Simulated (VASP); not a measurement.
Input of a VASP 6.6.1 run:

The input INCAR:

```
ALGO = Normal ; EDIFF = 1E-6
ENCUT = 600 ; GGA = PE
GGA_COMPAT = F ; ISIF = 2
ISMEAR = 0 ; LASPH = T
LCHARG = F ; LREAL = F
LWAVE = F ; NBANDS = 25
NELM = 120 ; PREC = Accurate
SIGMA = 0.05
```

The input KPOINTS:

```
k-points
0
Gamma
  6 6 8
```

The input POSCAR:

```
SiO2
1.0
    4.0513514146     -0.1297371400      0.1903760202
   -0.1297371400      4.3487942446     -0.3222419291
    0.1209132256     -0.2046650153      2.7362628716
Si O
2 4
Direct
    0.4984351862      0.5025910422      0.5022600668
   -0.0014318277     -0.0062196136      0.0028010284
    0.6954593893      0.6955949720     -0.0030825001
    0.1915335125      0.8050917217      0.5025786805
    0.3077477366      0.3075692616     -0.0035941969
    0.8082560031      0.1953726161      0.4990369213
```

Potentials or basis: VASP PAW PBE potentials, release 64 (Si, O).

Command:

```sh
$ cat potpaw_PBE.64/Si/POTCAR potpaw_PBE.64/O/POTCAR > POTCAR
$ mpirun -np 1 vasp_std > vasp.out
```

**Question.** Predict the largest force.

**Answer.** 1.246 eV/Å.

**Question.** Predict the band gap on the k mesh.

**Answer.** 4.24 eV.

Stress tensor (GPa, compression positive):
```
 22.98  14.36 -21.83
 14.36   3.78  32.03
-21.83  32.03   3.98
```

Caveat: the stress differs along the axes, from 4 to 23 GPa; forces of over 1 eV/Å act on the atoms, so gaps and moduli don't describe the material at rest. A k mesh can miss the band edges.

The PBE single point behind this (6 atoms in its input) needed 5.2 min on one MPI rank of virtual AMD Turin. The host was shared with other jobs, which can slow a run.
